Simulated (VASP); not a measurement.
# FeSb2Se4 (I-4) in VASP: a series of runs

Runs on FeSb2Se4. Level: r2SCAN. Tasks: single point.

Everything below comes from runs of VASP 6.6.1. Logs are shortened: lines on timing, memory, paths and dates and some standing lists are left out, and cuts for length are marked.

## Step 1: The cell of the first run

Symmetry: I-4, No. 82, tetragonal system. Conventional cell: a = 5.835 Å, b = 5.835 Å, c = 11.061 Å, α = 90.00°, β = 90.00°, γ = 90.00°. Se (site symmetry 1) has 2 Sb at 2.46 to 2.47 Å and 1 Fe at 2.61 Å within 3.3 Å. Within 3.4 Å of Fe (site symmetry -4) lie 4 Se at 2.61 Å. Within 3.3 Å of Sb (site symmetry -4) lie 4 Se at 2.46 Å. Sb (site symmetry -4) has 4 Se at 2.47 Å within 3.3 Å.

## Step 2: Single point, r2SCAN

POSCAR reads:

```
FeSb2Se4
1.0
    0.0000000000      5.8349327100      0.0000000000
    5.8349327100      0.0000000000      0.0000000000
    2.9174663600      2.9174663600     -5.5306442600
Se Fe Sb
4 1 2
Direct
    0.3820000000      0.3610000000      0.7660000000
    0.6390000000      0.1480000000      0.2340000000
    0.8520000000      0.8730000000      0.7660000000
    0.1270000000      0.6180000000      0.2340000000
    0.2500000000      0.7500000000      0.5000000000
    0.7500000000      0.2500000000      0.5000000000
    0.0000000000      0.0000000000      0.0000000000
```

INCAR.step1 reads:

```
SYSTEM = FeSb2Se4
ALGO     = Normal         ! electronic algorithm
EDIFF    = 1E-4           ! SCF threshold, eV
ENCUT    = 520            ! plane-wave cutoff, eV
GGA      = PE             ! functional
ISMEAR   = -1             ! smearing method
LASPH    = .True.         ! aspherical terms in the spheres
LCHARG   = .False.        ! write CHGCAR
LREAL    = .False.        ! projectors in reciprocal space
LWAVE    = .True.         ! write WAVECAR
NBANDS   = 30             ! bands
NELM     = 100            ! most SCF steps
PREC     = Accurate       ! precision mode
SIGMA    = 0.1            ! smearing width, eV
```

INCAR.step2 reads:

```
SYSTEM = FeSb2Se4
ALGO     = Normal         ! electronic algorithm
EDIFF    = 1E-7           ! SCF threshold, eV
ENCUT    = 520            ! plane-wave cutoff, eV
ISIF     = 2              ! what is computed and relaxed
ISMEAR   = -1             ! smearing method
ISTART   = 1            
LASPH    = .True.         ! aspherical terms in the spheres
LCHARG   = .False.        ! write CHGCAR
LMIXTAU  = .True.       
LREAL    = .False.        ! projectors in reciprocal space
LWAVE    = .False.        ! write WAVECAR
METAGGA  = R2SCAN         ! meta-GGA
NBANDS   = 30             ! bands
NELM     = 100            ! most SCF steps
PREC     = Accurate       ! precision mode
SIGMA    = 0.1            ! smearing width, eV
```

KPOINTS reads:

```
k-points
0
Gamma
  4 4 4
  0 0 0
```

Potentials or basis: VASP PAW PBE potentials, release 64 (Se, Fe, Sb).

Launch:

```console
$ cat potpaw_PBE.64/Se/POTCAR potpaw_PBE.64/Fe/POTCAR potpaw_PBE.64/Sb/POTCAR > POTCAR
$ cp INCAR.step1 INCAR
$ mpirun -np 1 vasp_std > vasp.out
$ cp INCAR.step2 INCAR
$ mpirun -np 1 vasp_std > vasp.out
```

OUTCAR:

```text
SYSTEM = FeSb2Se4
   EDIFF = 1E-7
   ENCUT = 520
   ISIF = 2
   ISMEAR = -1
   ISTART = 1
   LASPH = .True.
   LREAL = .False.
   METAGGA = R2SCAN
   NELM = 100
   PREC = Accurate

 ion  position               nearest neighbor table
   1  0.382  0.361  0.766-   6 2.46   7 2.47   5 2.61
   2  0.639  0.148  0.234-   6 2.46   7 2.47   5 2.61
   3  0.852  0.873  0.766-   6 2.46   7 2.47   5 2.61
   4  0.127  0.618  0.234-   6 2.46   7 2.47   5 2.61
   5  0.250  0.750  0.500-   2 2.61   3 2.61   1 2.61   4 2.61
   6  0.750  0.250  0.500-   4 2.46   3 2.46   1 2.46   2 2.46
   7  0.000  0.000  0.000-   1 2.47   4 2.47   2 2.47   3 2.47

  LATTYP: Found a body centered tetragonal cell.
 ALAT       =     5.8349327100
 C/A-ratio  =     1.8957011280

  Lattice vectors:

 A1 = (  -2.9174663600,   2.9174663500,   5.5306442600)
 A2 = (   2.9174663500,  -2.9174663600,   5.5306442600)
 A3 = (   2.9174663600,   2.9174663600,  -5.5306442600)

Analysis of symmetry for initial positions (statically):
=====================================================================
 Subroutine PRICEL returns:
 Original cell was already a primitive cell.

 Routine SETGRP: Setting up the symmetry group for a
 body centered tetragonal supercell.

 Subroutine GETGRP returns: Found  4 space group operations
 (whereof  4 operations were pure point group operations)
 out of a pool of 16 trial point group operations.

The static configuration has the point symmetry S_4 .

Analysis of symmetry for dynamics (positions and initial velocities):
=====================================================================
 Subroutine PRICEL returns:
 Original cell was already a primitive cell.

 Routine SETGRP: Setting up the symmetry group for a
 body centered tetragonal supercell.

 Subroutine GETGRP returns: Found  4 space group operations
 (whereof  4 operations were pure point group operations)
 out of a pool of 16 trial point group operations.

The dynamic configuration has the point symmetry S_4 .

 Subroutine INISYM returns: Found  4 space group operations
 (whereof  4 operations are pure point group operations),
 and found     1 'primitive' translations

----------------------------------------------------------------------------------------

                                     Primitive cell

  volume of cell :     188.2987

  direct lattice vectors                    reciprocal lattice vectors
     0.000000000  5.834932710  0.000000000     0.000000000  0.171381582  0.090405381
     5.834932710  0.000000000  0.000000000     0.171381582  0.000000000  0.090405381
     2.917466360  2.917466360 -5.530644260     0.000000000  0.000000000 -0.180810761

  length of vectors
     5.834932710  5.834932710  6.900090279     0.193764753  0.193764753  0.180810761

  position of ions in fractional coordinates (direct lattice)
     0.382000000  0.361000000  0.766000000
     0.639000000  0.148000000  0.234000000
     0.852000000  0.873000000  0.766000000
     0.127000000  0.618000000  0.234000000
     0.250000000  0.750000000  0.500000000
     0.750000000  0.250000000  0.500000000
     0.000000000  0.000000000  0.000000000

  ion indices of the primitive-cell ions
   primitive index   ion index
                 1           1
                 2           2
                 3           3
                 4           4
                 5           5
                 6           6
                 7           7

----------------------------------------------------------------------------------------

 KPOINTS: k-points

Automatic generation of k-mesh.
 Grid dimensions read from file:
 generate k-points for:    4    4    4

 Generating k-lattice:

  Cartesian coordinates                     Fractional coordinates (reciprocal lattice)
     0.000000000  0.042845396  0.022601345     0.250000000  0.000000000  0.000000000
     0.042845396  0.000000000  0.022601345     0.000000000  0.250000000  0.000000000
     0.000000000  0.000000000 -0.045202690     0.000000000  0.000000000  0.250000000

  Length of vectors
     0.048441188  0.048441188  0.045202690

  Shift w.r.t. Gamma in fractional coordinates (k-lattice)
     0.000000000  0.000000000  0.000000000

 Subroutine IBZKPT returns following result:
 ===========================================

 Found     14 irreducible k-points:

 Following reciprocal coordinates:
            Coordinates               Weight
  0.000000  0.000000  0.000000      1.000000
  0.250000  0.000000  0.000000      8.000000
  0.500000  0.000000  0.000000      4.000000
  0.250000  0.250000  0.000000      8.000000
  0.500000  0.250000  0.000000      8.000000
 -0.250000  0.500000  0.000000      8.000000
 -0.250000  0.250000  0.000000      4.000000
  0.500000  0.500000  0.000000      2.000000
  0.000000  0.000000  0.250000      2.000000
  0.500000  0.000000  0.250000      4.000000
 -0.250000  0.000000  0.250000      8.000000
  0.500000  0.500000  0.250000      2.000000
 -0.250000 -0.250000  0.250000      4.000000
  0.000000  0.000000  0.500000      1.000000
   k-points           NKPTS =     14   k-points in BZ     NKDIM =     14   number of bands    NBANDS=     30
   number of dos      NEDOS =    301   number of ions     NIONS =      7
   total plane-waves  NPLWV = 124416
   dimension x,y,z NGX =    48 NGY =   48 NGZ =   54
   dimension x,y,z NGXF=    96 NGYF=   96 NGZF=  108
   ions per type =               4   1   2
   NGX,Y,Z   is equivalent  to a cutoff of  13.68, 13.68, 13.01 a.u.
   NGXF,Y,Z  is equivalent  to a cutoff of  27.35, 27.35, 26.02 a.u.
 SYSTEM =  FeSb2Se4
   PREC   = accura    normal or accurate (medium, high low for compatibility)
   ISTART =      1    job   : 0-new  1-cont  2-samecut
   ICHARG =      0    charge: 1-file 2-atom 10-const
   ISPIN  =      1    spin polarized calculation?
   LNONCOLLINEAR =      F non collinear calculations
   LSORBIT =      F    spin-orbit coupling
   LASPH  =      T    aspherical Exc in radial PAW
   ENCUT  =  520.0 eV  38.22 Ry    6.18 a.u.  10.85 10.85 12.83*2*pi/ulx,y,z
   NELM   =    100;   NELMIN=  2; NELMDL=  0     # of ELM steps
   EDIFF  = 0.1E-06   stopping-criterion for ELM
   LREAL  =      F    real-space projection
   EDIFFG = 0.1E-05   stopping-criterion for IOM
   NSW    =      0    number of steps for IOM
   IBRION =     -1    ionic relax: 0-MD 1-quasi-New 2-CG
   NFREE  =      0    steps in history (QN), initial steepest desc. (CG)
   ISIF   =      2    stress and relaxation
   ISYM   =      2    0-nonsym 1-usesym 2-fastsym
   POTIM  = 0.5000    time-step for ionic-motion
   TEBEG  =    0.0;   TEEND  =   0.0 temperature during run
   PSTRESS=    0.0 pullay stress
   NELECT =      42.0000    total number of electrons
   NUPDOWN=      -1.0000    fix difference up-down
   EMIN   =  10.00;   EMAX   =-10.00  energy-range for DOS
   EFERMI =   0.00;   METHOD = LEGACY
   ISMEAR =    -1;   SIGMA  =   0.10  broadening in eV -4-tet -1-fermi 0-gaus
   EFERMI_NEDOS =   21; number of points for ismear=-14 and -15
   IALGO  =     38    algorithm
   IMIX   =      4    mixing-type and parameters
     AMIX     =   0.40;   BMIX     =  1.00
     AMIX_MAG =   1.60;   BMIX_MAG =  1.00
  volume/ion in A,a.u.               =      26.90       181.53
  Fermi-wavevector in a.u.,A,eV,Ry     =   0.992831  1.876179 13.411452  0.985714
  Thomas-Fermi vector in A             =   2.124671
   LORBIT       =      0    0 simple, 1 ext, 2 COOP (PROOUT), +10 PAW based schemes
   METAGGA = R2SCAN    functional components
   LHFCALC =     F    Hartree Fock is set to
   AEXX    =    0.0000 exact exchange contribution
   IVDW    =     0    specifies the selected vdW correction
   LEPSILON=     F    determine dielectric tensor
   LRPA    =     F    only Hartree local field effects (RPA)
 non-spin polarized calculation
  energy-cutoff  :      520.00
  volume of cell :      188.30
 maximum number of plane-waves:      5096
 NGX is ok and might be reduce to    48
   NGX = 21   NGY = 21   NGZ = 25

 number of electron      41.9999995 magnetization

 Free energy of the ion-electron system (eV)
  ---------------------------------------------------
  ext. energy  EPLUGINS =         0.00000000
  ---------------------------------------------------
  free energy    TOTEN  =      -118.03806887 eV

  energy without entropy =     -117.75092689  energy(sigma->0) =     -117.89449788

 E-fermi :   4.8221     XC(G=0):  -9.4930

 val. band max:        4.7791166454   @ k =   0.0000   0.0000   0.0000
 cond. band min:       4.8437991329   @ k =  -0.2500  -0.2500   0.2500
 fundamental gap:      0.0646824875
 Fermi energy:         4.8220538489

 k-point     1 :       0.0000    0.0000    0.0000
  band No.  band energies     occupation
      1     -12.0752      2.00000
      2     -10.0487      2.00000
      3     -10.0487      2.00000
      4      -9.9842      2.00000
      5      -7.3217      2.00000
      6      -3.9299      2.00000
[... 22 lines left out ...]
     29       8.2438      0.00000
     30       8.2438      0.00000

 k-point     2 :       0.2500    0.0000    0.0000
  band No.  band energies     occupation
      1     -11.8947      2.00000
      2     -10.3809      2.00000
      3     -10.1045      2.00000
      4     -10.0326      2.00000
      5      -6.8879      2.00000
      6      -4.3038      2.00000
[... 22 lines left out ...]
     29       8.2890      0.00000
     30       8.7396      0.00000

 k-point     3 :       0.5000    0.0000    0.0000
  band No.  band energies     occupation
      1     -11.6080      2.00000
      2     -10.8048      2.00000
      3     -10.1513      2.00000
      4     -10.0716      2.00000
      5      -6.4009      2.00000
      6      -4.6645      2.00000
[... 352 lines left out ...]
     29       8.6311      0.00000
     30       9.0604      0.00000

 k-point    14 :       0.0000    0.0000    0.5000
  band No.  band energies     occupation
      1     -11.3350      2.00000
      2     -11.2655      2.00000
      3     -10.0701      2.00000
      4     -10.0701      2.00000
      5      -5.5722      2.00000
      6      -5.4931      2.00000
[... 22 lines left out ...]
     29       9.1544      0.00000
     30       9.2735      0.00000

------------------------ aborting loop because EDIFF is reached ----------------------------------------

  FORCE on cell =-STRESS in cart. coord.  units (eV):
  Direction    XX          YY          ZZ          XY          YZ          ZX
  --------------------------------------------------------------------------------------
  -------------------------------------------------------------------------------------
  Total       11.5391191     11.5391191     12.9076750     -0.0000019     -0.0000000     -0.0000000
  in kB       98.1828897     98.1828897    109.8275194     -0.0000160     -0.0000001     -0.0000001
  external PRESSURE =     102.0644329 kB  Pullay stress =       0.0000000 kB

 VOLUME and BASIS-vectors are now :
 -----------------------------------------------------------------------------
  energy-cutoff  :      520.00
  volume of cell :      188.30
      direct lattice vectors                 reciprocal lattice vectors
     0.000000000  5.834932710  0.000000000     0.000000000  0.171381582  0.090405381
     5.834932710  0.000000000  0.000000000     0.171381582  0.000000000  0.090405381
     2.917466360  2.917466360 -5.530644260     0.000000000  0.000000000 -0.180810761

 POSITION                                       TOTAL-FORCE (eV/Angst)
 -----------------------------------------------------------------------------------
      4.34119      4.46372     -4.23647         3.580486     -0.581826      0.676210
      1.54626      4.41121     -1.29417        -0.581826     -3.580486     -0.676210
      7.32868      7.20614     -4.23647        -3.580486      0.581826      0.676210
      4.28868      1.42372     -1.29417         0.581826      3.580486     -0.676210
      5.83493      2.91747     -2.76532        -0.000000      0.000000      0.000000
      2.91747      5.83493     -2.76532        -0.000000      0.000000      0.000000
      0.00000      0.00000      0.00000        -0.000000      0.000000      0.000000
 -----------------------------------------------------------------------------------
    total drift:                               -0.000026     -0.000025      0.000024

  FREE ENERGIE OF THE ION-ELECTRON SYSTEM (eV)
  ---------------------------------------------------
  free  energy   TOTEN  =      -118.0380688679 eV

  energy  without entropy=     -117.7509268936  energy(sigma->0) =     -117.89449788
```

Wall time 7.9 min (1 thread of Intel Xeon Platinum 8259CL at 2.50GHz (Skylake/Cascade Lake), shared host); peak memory 0.43 GiB.

What came out:

| Item | Value |
| --- | --- |
| Free energy | -118.0381 eV |
| Pressure | 10.2 GPa |
| Largest force | 3.690 eV/Å |
| Band gap on the k mesh | zero (band 21 reaches 4.87 eV, above the bottom of band 22 at 4.78 eV) |

Forces on the atoms (eV/Å):
```
Se   3.580 -0.582  0.676
Se  -0.582 -3.580 -0.676
Se  -3.580  0.582  0.676
Se   0.582  3.580 -0.676
Fe   0.000  0.000  0.000
Sb   0.000  0.000  0.000
Sb   0.000  0.000  0.000
```

Stress tensor (GPa, compression positive):
```
 9.82  0.00  0.00
 0.00  9.82  0.00
 0.00  0.00 10.98
```

Caveat: the PAW data sets were made with another functional, which shifts forces and pressure a little; spin-orbit coupling is left out, which moves the levels of the heavy elements; the run has no spin polarisation. With open d or f shells a metallic result of r2SCAN can be an artefact of self-interaction; +U or a hybrid may open a gap.

## Step 3: Single point, r2SCAN

POSCAR is that of step 2.

INCAR.step1 reads:

```
SYSTEM = FeSb2Se4
  PREC = Accurate
  ENCUT = 520
  ISMEAR = -1
  SIGMA = 0.1
  LREAL = .FALSE.
  LASPH = .TRUE.
  NELM = 100
  NBANDS = 30
  GGA = PE
  ALGO = Normal
  EDIFF = 1E-4
  LWAVE = .TRUE.
  LCHARG = .FALSE.
```

INCAR.step2 reads:

```
SYSTEM = FeSb2Se4
  PREC = Accurate
  ENCUT = 520
  EDIFF = 1E-6
  ISMEAR = -1
  SIGMA = 0.1
  LREAL = .FALSE.
  LASPH = .TRUE.
  NELM = 100
  ALGO = Normal
  ISIF = 2
  LWAVE = .FALSE.
  LCHARG = .TRUE.
  METAGGA = R2SCAN
  LMIXTAU = .TRUE.
  LELF = .TRUE.
  LVHAR = .TRUE.
  NBANDS = 30
  ISTART = 1
```

KPOINTS reads:

```
regular mesh
0
G
  4 4 4
  0 0 0
```

Potentials or basis: VASP PAW PBE potentials, release 64 (Se, Fe, Sb).

Launch:

```console
$ cat potpaw_PBE.64/Se/POTCAR potpaw_PBE.64/Fe/POTCAR potpaw_PBE.64/Sb/POTCAR > POTCAR
$ cp INCAR.step1 INCAR
$ mpirun -np 1 vasp_std > vasp.out
$ cp INCAR.step2 INCAR
$ mpirun -np 1 vasp_std > vasp.out
```

It took 8 min on 1 thread of Intel Xeon Platinum 8259CL at 2.50GHz (Skylake/Cascade Lake), shared host; peak memory 0.43 GiB.

It converged, with:

| Quantity | Value |
| --- | --- |
| Free energy | -118.0381 eV |
| Pressure | 10.2 GPa |
| Largest force | 3.690 eV/Å |
| Band gap on the k mesh | zero (band 21 reaches 4.87 eV, above the bottom of band 22 at 4.78 eV) |

Forces on the atoms (eV/Å):
```
Se   3.581 -0.582  0.676
Se  -0.582 -3.581 -0.676
Se  -3.581  0.582  0.676
Se   0.582  3.581 -0.676
Fe   0.000  0.000  0.000
Sb   0.000  0.000  0.000
Sb   0.000  0.000  0.000
```

Stress tensor (GPa, compression positive):
```
 9.82  0.00  0.00
 0.00  9.82  0.00
 0.00  0.00 10.98
```

Levels at points of the mesh, in eV from the Fermi level:
| k point | band 19 | band 20 | band 21 | band 22 | band 23 | band 24 |
| --- | --- | --- | --- | --- | --- | --- |
| (0.00, 0.00, 0.00) | -0.72 | -0.38 | -0.04 | -0.04 | 0.83 | 0.96 |
| (0.50, 0.00, 0.00) | -0.52 | -0.44 | -0.06 | 0.21 | 0.30 | 0.88 |
| (0.50, 0.50, 0.00) | -0.66 | -0.57 | 0.05 | 0.13 | 0.18 | 1.58 |
| (0.00, 0.00, 0.50) | -0.52 | -0.52 | -0.05 | 0.26 | 0.32 | 0.71 |

Caveat: the PAW data sets were made with another functional, which shifts forces and pressure a little; spin-orbit coupling is left out, which moves the levels of the heavy elements; the run has no spin polarisation. With open d or f shells a metallic result of r2SCAN can be an artefact of self-interaction; +U or a hybrid may open a gap.

## Step 4: Single point, r2SCAN

POSCAR is that of step 3.

INCAR.step1 reads:

```
SYSTEM = FeSb2Se4
  PREC = Accurate
  ENCUT = 520
  ISMEAR = -1
  SIGMA = 0.1
  LREAL = .False.
  LASPH = .True.
  NELM = 100
  NBANDS = 30
  GGA = PE
  ALGO = Normal
  EDIFF = 1E-4
  LWAVE = .True.
  LCHARG = .False.
```

INCAR.step2 reads:

```
SYSTEM = FeSb2Se4
  PREC = Accurate
  ENCUT = 520
  EDIFF = 1E-6
  ISMEAR = -1
  SIGMA = 0.1
  LREAL = .False.
  LASPH = .True.
  NELM = 100
  ALGO = Normal
  ISIF = 2
  LWAVE = .False.
  LCHARG = .False.
  METAGGA = R2SCAN
  LMIXTAU = .True.
  NBANDS = 30
  ISTART = 1
```

KPOINTS reads:

```
regular mesh
0
Gamma
  4 4 4
  0 0 0
```

Launch:

```console
$ cat potpaw_PBE.64/Se/POTCAR potpaw_PBE.64/Fe/POTCAR potpaw_PBE.64/Sb/POTCAR > POTCAR
$ cp INCAR.step1 INCAR
$ mpirun -np 1 vasp_std > vasp.out
$ cp INCAR.step2 INCAR
$ mpirun -np 1 vasp_std > vasp.out
```

It took 9 min on 1 thread of Intel Xeon Platinum 8259CL at 2.50GHz (Skylake/Cascade Lake), shared host; peak memory 0.43 GiB.

Results (log left out):

- Free energy: -118.0381 eV
- Pressure: 10.2 GPa
- Largest force: 3.690 eV/Å
- Band gap on the k mesh: zero (band 21 reaches 4.87 eV, above the bottom of band 22 at 4.78 eV)

Forces in eV/Å, atoms in the order of the input:
```
Se   3.581 -0.582  0.676
Se  -0.582 -3.581 -0.676
Se  -3.581  0.582  0.676
Se   0.582  3.581 -0.676
Fe   0.000  0.000  0.000
Sb   0.000  0.000  0.000
Sb   0.000  0.000  0.000
```

Stress tensor (GPa, compression positive):
```
 9.82  0.00  0.00
 0.00  9.82  0.00
 0.00  0.00 10.98
```

Levels at points of the mesh, in eV from the Fermi level:
```
           k point  band 19  band 20  band 21  band 22  band 23  band 24
(0.00, 0.00, 0.00)    -0.72    -0.38    -0.04    -0.04     0.83     0.96
(0.50, 0.00, 0.00)    -0.52    -0.44    -0.06     0.21     0.30     0.88
(0.50, 0.50, 0.00)    -0.66    -0.57     0.05     0.13     0.18     1.58
(0.00, 0.00, 0.50)    -0.52    -0.52    -0.05     0.26     0.32     0.71
```

Caveat: the PAW data sets were made with another functional, which shifts forces and pressure a little; spin-orbit coupling is left out, which moves the levels of the heavy elements; the run has no spin polarisation.
